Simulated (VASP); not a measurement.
# C3N (Fm-3m) in VASP: single point with PBE

Aim: the single point of C3N with PBE.

All numbers are computed with VASP 6.6.1; they aren't measurements. Logs are shortened: lines on timing, memory, paths and dates and some standing lists are left out, and cuts for length are marked.

**1. The cell of the first run**

The structure is cubic, space group Fm-3m (No. 225). Conventional cell: a = 4.791 Å, b = 4.791 Å, c = 4.791 Å, α = 90.00°, β = 90.00°, γ = 90.00°. C (site symmetry -43m) has 10 C at 2.07 to 2.40 Å and 4 N at 2.07 Å within 2.7 Å. C (site symmetry m-3m) has 8 C at 2.07 Å and 6 N at 2.40 Å within 2.7 Å. N (site symmetry m-3m) has 14 C at 2.07 to 2.40 Å within 2.7 Å.

The cell was generated, and may not be a known phase.

**2. Single point, PBE, collinear spin, ferromagnetic start**

INCAR

```
ALGO = Normal
EDIFF = 1E-6
ENCUT = 600
GGA = PE
GGA_COMPAT = False
ISIF = 2
ISMEAR = 0
ISPIN = 2
LASPH = True
LCHARG = True
LELF = True
LORBIT = 11
LREAL = False
LVHAR = True
LWAVE = False
MAGMOM = 1 1 1 1
NBANDS = 20
NELM = 200
PREC = Accurate
SIGMA = 0.1
```

KPOINTS

```
k-points
0
Gamma
  6 6 6
```

POSCAR

```
C3N
1.0
    0.0000000000      2.3954591847      2.3954591847
    2.3954591847      0.0000000000      2.3954591847
    2.3954591847      2.3954591847      0.0000000000
C N
3 1
Direct
    0.2500000000      0.2500000000      0.2500000000
    0.7500000000      0.7500000000      0.7500000000
    0.5000000000      0.5000000000      0.5000000000
    0.0000000000      0.0000000000      0.0000000000
```

Potentials or basis: VASP PAW PBE potentials, release 64 (C, N).

Command:

```
$ cat potpaw_PBE.64/C/POTCAR potpaw_PBE.64/N/POTCAR > POTCAR
$ mpirun -np 1 vasp_std > vasp.out
```

OUTCAR:

```text
EDIFF = 1E-6
   ENCUT = 600
   GGA = PE
   ISIF = 2
   ISMEAR = 0
   ISPIN = 2
   LASPH = True
   LORBIT = 11
   LREAL = False
   NELM = 200
   PREC = Accurate

 ion  position               nearest neighbor table
   1  0.250  0.250  0.250-
   2  0.750  0.750  0.750-
   3  0.500  0.500  0.500-
   4  0.000  0.000  0.000-

  LATTYP: Found a face centered cubic cell.
 ALAT       =     4.7909183694

  Lattice vectors:

 A1 = (   0.0000000000,   2.3954591847,   2.3954591847)
 A2 = (   2.3954591847,   0.0000000000,   2.3954591847)
 A3 = (   2.3954591847,   2.3954591847,   0.0000000000)

Analysis of symmetry for initial positions (statically):
=====================================================================
 Subroutine PRICEL returns:
 Original cell was already a primitive cell.

 Routine SETGRP: Setting up the symmetry group for a
 face centered cubic supercell.

 Subroutine GETGRP returns: Found 48 space group operations
 (whereof 48 operations were pure point group operations)
 out of a pool of 48 trial point group operations.

The static configuration has the point symmetry O_h .

Analysis of symmetry for dynamics (positions and initial velocities):
=====================================================================
 Subroutine PRICEL returns:
 Original cell was already a primitive cell.

 Routine SETGRP: Setting up the symmetry group for a
 face centered cubic supercell.

 Subroutine GETGRP returns: Found 48 space group operations
 (whereof 48 operations were pure point group operations)
 out of a pool of 48 trial point group operations.

The dynamic configuration has the point symmetry O_h .

Analysis of structural, dynamic, and magnetic symmetry:
=====================================================================
 Subroutine PRICEL returns:
 Original cell was already a primitive cell.

 Routine SETGRP: Setting up the symmetry group for a
 face centered cubic supercell.

 Subroutine GETGRP returns: Found 48 space group operations
 (whereof 48 operations were pure point group operations)
 out of a pool of 48 trial point group operations.

The overall configuration has the point symmetry O_h .

 Subroutine INISYM returns: Found 48 space group operations
 (whereof 48 operations are pure point group operations),
 and found     1 'primitive' translations

----------------------------------------------------------------------------------------

                                     Primitive cell

  volume of cell :      27.4914

  direct lattice vectors                    reciprocal lattice vectors
     0.000000000  2.395459185  2.395459185    -0.208728249  0.208728249  0.208728249
     2.395459185  0.000000000  2.395459185     0.208728249 -0.208728249  0.208728249
     2.395459185  2.395459185  0.000000000     0.208728249  0.208728249 -0.208728249

  length of vectors
     3.387690867  3.387690867  3.387690867     0.361527931  0.361527931  0.361527931

  position of ions in fractional coordinates (direct lattice)
     0.250000000  0.250000000  0.250000000
     0.750000000  0.750000000  0.750000000
     0.500000000  0.500000000  0.500000000
     0.000000000  0.000000000  0.000000000

  ion indices of the primitive-cell ions
   primitive index   ion index
                 1           1
                 2           2
                 3           3
                 4           4

----------------------------------------------------------------------------------------

 KPOINTS: k-points

Automatic generation of k-mesh.
 Grid dimensions read from file:
 generate k-points for:    6    6    6

 Generating k-lattice:

  Cartesian coordinates                     Fractional coordinates (reciprocal lattice)
    -0.034788041  0.034788041  0.034788041     0.166666667  0.000000000  0.000000000
     0.034788041 -0.034788041  0.034788041     0.000000000  0.166666667  0.000000000
     0.034788041  0.034788041 -0.034788041     0.000000000  0.000000000  0.166666667

  Length of vectors
     0.060254655  0.060254655  0.060254655

  Shift w.r.t. Gamma in fractional coordinates (k-lattice)
     0.000000000  0.000000000  0.000000000

 Subroutine IBZKPT returns following result:
 ===========================================

 Found     16 irreducible k-points:

 Following reciprocal coordinates:
            Coordinates               Weight
  0.000000  0.000000  0.000000      1.000000
  0.166667  0.000000  0.000000      8.000000
  0.333333  0.000000  0.000000      8.000000
  0.500000  0.000000  0.000000      4.000000
  0.166667  0.166667  0.000000      6.000000
  0.333333  0.166667  0.000000     24.000000
[... 8 lines left out ...]
 -0.333333  0.333333  0.166667     24.000000
 -0.333333  0.500000  0.166667     12.000000
   k-points           NKPTS =     16   k-points in BZ     NKDIM =     16   number of bands    NBANDS=     20
   number of dos      NEDOS =    301   number of ions     NIONS =      4
   total plane-waves  NPLWV =  21952
   dimension x,y,z NGX =    28 NGY =   28 NGZ =   28
   dimension x,y,z NGXF=    56 NGYF=   56 NGZF=   56
   ions per type =               3   1
   NGX,Y,Z   is equivalent  to a cutoff of  13.74, 13.74, 13.74 a.u.
   NGXF,Y,Z  is equivalent  to a cutoff of  27.48, 27.48, 27.48 a.u.
 SYSTEM =  unknown system
   PREC   = accura    normal or accurate (medium, high low for compatibility)
   ISTART =      0    job   : 0-new  1-cont  2-samecut
   ICHARG =      2    charge: 1-file 2-atom 10-const
   ISPIN  =      2    spin polarized calculation?
   LNONCOLLINEAR =      F non collinear calculations
   LSORBIT =      F    spin-orbit coupling
   LASPH  =      T    aspherical Exc in radial PAW
   ENCUT  =  600.0 eV  44.10 Ry    6.64 a.u.   6.77  6.77  6.77*2*pi/ulx,y,z
   NELM   =    200;   NELMIN=  2; NELMDL= -5     # of ELM steps
   EDIFF  = 0.1E-05   stopping-criterion for ELM
   LREAL  =      F    real-space projection
   EDIFFG = 0.1E-04   stopping-criterion for IOM
   NSW    =      0    number of steps for IOM
   IBRION =     -1    ionic relax: 0-MD 1-quasi-New 2-CG
   NFREE  =      0    steps in history (QN), initial steepest desc. (CG)
   ISIF   =      2    stress and relaxation
   ISYM   =      2    0-nonsym 1-usesym 2-fastsym
   POTIM  = 0.5000    time-step for ionic-motion
   TEBEG  =    0.0;   TEEND  =   0.0 temperature during run
   PSTRESS=    0.0 pullay stress
   NELECT =      17.0000    total number of electrons
   NUPDOWN=      -1.0000    fix difference up-down
   EMIN   =  10.00;   EMAX   =-10.00  energy-range for DOS
   EFERMI =   0.00;   METHOD = LEGACY
   ISMEAR =     0;   SIGMA  =   0.10  broadening in eV -4-tet -1-fermi 0-gaus
   EFERMI_NEDOS =   21; number of points for ismear=-14 and -15
   IALGO  =     38    algorithm
   IMIX   =      4    mixing-type and parameters
     AMIX     =   0.40;   BMIX     =  1.00
     AMIX_MAG =   1.60;   BMIX_MAG =  1.00
  volume/ion in A,a.u.               =       6.87        46.38
  Fermi-wavevector in a.u.,A,eV,Ry     =   1.394737  2.635671 26.467300  1.945292
  Thomas-Fermi vector in A             =   2.518257
   LORBIT       =     11    0 simple, 1 ext, 2 COOP (PROOUT), +10 PAW based schemes
   GGA     = PE    functional components
   LHFCALC =     F    Hartree Fock is set to
   AEXX    =    0.0000 exact exchange contribution
   IVDW    =     0    specifies the selected vdW correction
   LEPSILON=     F    determine dielectric tensor
   LRPA    =     F    only Hartree local field effects (RPA)
 spin polarized calculation
 Gauss-broadening in eV      SIGMA  =   0.10
  energy-cutoff  :      600.00
  volume of cell :       27.49
 maximum number of plane-waves:       941
   NGX = 13   NGY = 13   NGZ = 13

 number of electron      17.0000000 magnetization       0.0095072

 number of electron      17.0000000 magnetization      -0.0000570

 Free energy of the ion-electron system (eV)
  ---------------------------------------------------
  ext. energy  EPLUGINS =         0.00000000
  ---------------------------------------------------
  free energy    TOTEN  =       -18.93501848 eV

  energy without entropy =      -18.92956082  energy(sigma->0) =      -18.93228965

 E-fermi :   7.9431     XC(G=0): -13.0199

 val. band max:        7.7147004396   @ k =   0.3333   0.3333   0.0000
 cond. band min:       7.9772408089   @ k =   0.3333   0.3333   0.0000
 fundamental gap:      0.2625403694
 Fermi energy:         7.9430730808

 spin component 1

 k-point     1 :       0.0000    0.0000    0.0000
  band No.  band energies     occupation
      1     -12.1891      1.00000
      2      -1.1183      1.00000
      3       2.8070      1.00000
      4       3.9621      1.00000
      5       3.9621      1.00000
      6       3.9621      1.00000
[... 12 lines left out ...]
     19      35.7583      0.00000
[... 328 lines left out ...]
      3      -4.1845      1.00000
      4      -3.6027      1.00000
      5       1.9790      1.00000
      6       3.0122      1.00000
[... 12 lines left out ...]
     19      28.4710      0.00000
     20      29.4718      0.00000
 Fermi energy:         7.9430730808

 spin component 2

 k-point     1 :       0.0000    0.0000    0.0000
  band No.  band energies     occupation
      1     -12.1892      1.00000
      2      -1.1185      1.00000
      3       2.8070      1.00000
      4       3.9620      1.00000
      5       3.9620      1.00000
      6       3.9620      1.00000
[... 12 lines left out ...]
     19      35.7582      0.00000
[... 329 lines left out ...]
      4      -3.6026      1.00000
      5       1.9790      1.00000
      6       3.0123      1.00000
[... 12 lines left out ...]
     19      28.4710      0.00000
     20      29.4719      0.00000

------------------------ aborting loop because EDIFF is reached ----------------------------------------

  FORCE on cell =-STRESS in cart. coord.  units (eV):
  Direction    XX          YY          ZZ          XY          YZ          ZX
  --------------------------------------------------------------------------------------
  -------------------------------------------------------------------------------------
  Total       -0.0366824     -0.0366824     -0.0366824      0.0000000      0.0000000     -0.0000000
  in kB       -2.1378265     -2.1378265     -2.1378265      0.0000000      0.0000000     -0.0000000
  external PRESSURE =      -2.1378265 kB  Pullay stress =       0.0000000 kB

 VOLUME and BASIS-vectors are now :
 -----------------------------------------------------------------------------
  energy-cutoff  :      600.00
  volume of cell :       27.49
      direct lattice vectors                 reciprocal lattice vectors
     0.000000000  2.395459185  2.395459185    -0.208728249  0.208728249  0.208728249
     2.395459185  0.000000000  2.395459185     0.208728249 -0.208728249  0.208728249
     2.395459185  2.395459185  0.000000000     0.208728249  0.208728249 -0.208728249

 POSITION                                       TOTAL-FORCE (eV/Angst)
 -----------------------------------------------------------------------------------
      1.19773      1.19773      1.19773        -0.000000     -0.000000      0.000000
      3.59319      3.59319      3.59319         0.000000      0.000000     -0.000000
      2.39546      2.39546      2.39546         0.000000      0.000000      0.000000
      0.00000      0.00000      0.00000         0.000000      0.000000      0.000000
 -----------------------------------------------------------------------------------
    total drift:                                0.000000     -0.000000      0.000000

  FREE ENERGIE OF THE ION-ELECTRON SYSTEM (eV)
  ---------------------------------------------------
  free  energy   TOTEN  =       -18.9350184815 eV

  energy  without entropy=      -18.9295608163  energy(sigma->0) =      -18.93228965

 total charge

# of ion       s       p       d       tot
------------------------------------------
    1        1.036   1.020   0.000   2.055
    2        1.036   1.020   0.000   2.055
    3        0.988   1.099   0.000   2.087
    4        1.402   1.992   0.000   3.394
--------------------------------------------------
tot          4.461   5.131   0.000   9.592

 magnetization (x)

# of ion       s       p       d       tot
------------------------------------------
    1        0.000   0.000   0.000   0.000
    2        0.000   0.000   0.000   0.000
    3        0.000  -0.000   0.000  -0.000
    4        0.000  -0.000   0.000  -0.000
--------------------------------------------------
tot          0.000  -0.000   0.000  -0.000
```

Run time: 57 s. Hardware: 1 thread of Intel Xeon 8481C, shared host; peak memory 0.16 GiB.

What came out:

```yaml
Free_energy: -18.9350 eV
Pressure: -0.2 GPa
Net_moment: 0.00 μB per cell
Valence_electrons_inside_the_program's_atomic_spheres: C 2.06, 2.09 (each value once); N 3.39
```

Levels at points of the mesh, in eV from the Fermi level:
Spin up:
| k point | band 7 | band 8 | band 9 | band 10 | band 11 | band 12 |
| --- | --- | --- | --- | --- | --- | --- |
| (0.00, 0.00, 0.00) | -2.92 | -2.92 | -2.92 | -1.84 | -1.84 | -1.84 |
| (0.50, 0.00, 0.00) | -4.52 | -4.52 | 0.46 | 0.98 | 3.34 | 3.34 |
| (0.50, 0.50, 0.00) | 1.30 | 1.30 | 1.57 | 2.93 | 2.94 | 2.94 |
Spin down:
| k point | band 7 | band 8 | band 9 | band 10 | band 11 | band 12 |
| --- | --- | --- | --- | --- | --- | --- |
| (0.00, 0.00, 0.00) | -2.92 | -2.92 | -2.92 | -1.84 | -1.84 | -1.84 |
| (0.50, 0.00, 0.00) | -4.52 | -4.52 | 0.46 | 0.98 | 3.34 | 3.34 |
| (0.50, 0.50, 0.00) | 1.30 | 1.30 | 1.57 | 2.93 | 2.94 | 2.94 |

Caveat: the k points lie up to 0.38 Å⁻¹ apart.
